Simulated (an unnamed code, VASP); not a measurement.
Cu3Sn2: VASP beside the unnamed code

```
Cu Sn
1.0
     4.32060    2.49450    1.86098
    -4.32060    2.49450    1.86098
     0.00000   -4.98900    1.86098
Cu Sn
3 2
Cartesian
  -2.1603 1.2473 0.9305
  0.0000 -2.4945 0.9305
  2.1603 1.2473 0.9305
  0.0000 0.0000 4.1802
  0.0000 0.0000 1.4028
```

Change from the starting cell: species swapped into the Br2Cl3 type (R-3m, No. 166).

Alike in both runs: task relaxation of cell and atoms; functional PBE; k mesh 6 × 6 × 6; occupations gaussian, width 0.1 eV; no spin polarisation.

|  | VASP | unnamed code |
| --- | --- | --- |
| version | VASP 6.6.1 | unnamed code |
| potentials or method | VASP PAW PBE potentials, release 64 (Cu, Sn_d) | scalar-relativistic, plane waves, PAW |
| plane-wave cutoff (eV) | 600 | 420 |
| valence electrons in the cell | 61 | 85 |

|  | VASP | unnamed code | unnamed code less VASP |
| --- | --- | --- | --- |
| gap on the k mesh at the Fermi level, each at its own relaxed structure (eV) | none | none | - |
| relaxed volume (Å³/atom) | 24.21 | 24.19 | -0.025 |
| relaxed length of the cell vector where the two differ most in proportion (Å) | 5.289 | 5.286 | -0.0030 |

A gap of «none» marks a metal or a gap that the smearing closes. VASP's potentials hold 61 valence electrons a cell and the unnamed code's 85, so a difference there can come from the potentials and not from the codes.

Time and hardware:

|  | VASP | unnamed code |
| --- | --- | --- |
| wall time | not given | 66 s |
| run on | 1 core | 1 thread |
| processor | Intel Xeon Platinum 8488C (Sapphire Rapids) | Arm Neoverse V1 |
| launch command | `mpirun -np 1 vasp_std > vasp.out` | `dft run input.yaml --threads 1 --pin off --max-ram 2560MiB --backend cpu --events-out ev --progress --plain --runs-dir out` |

Each run was timed once on a host shared with other jobs, which can slow it. The unnamed code's time covers its whole relaxation, of 5 steps. The unnamed code was a development build.
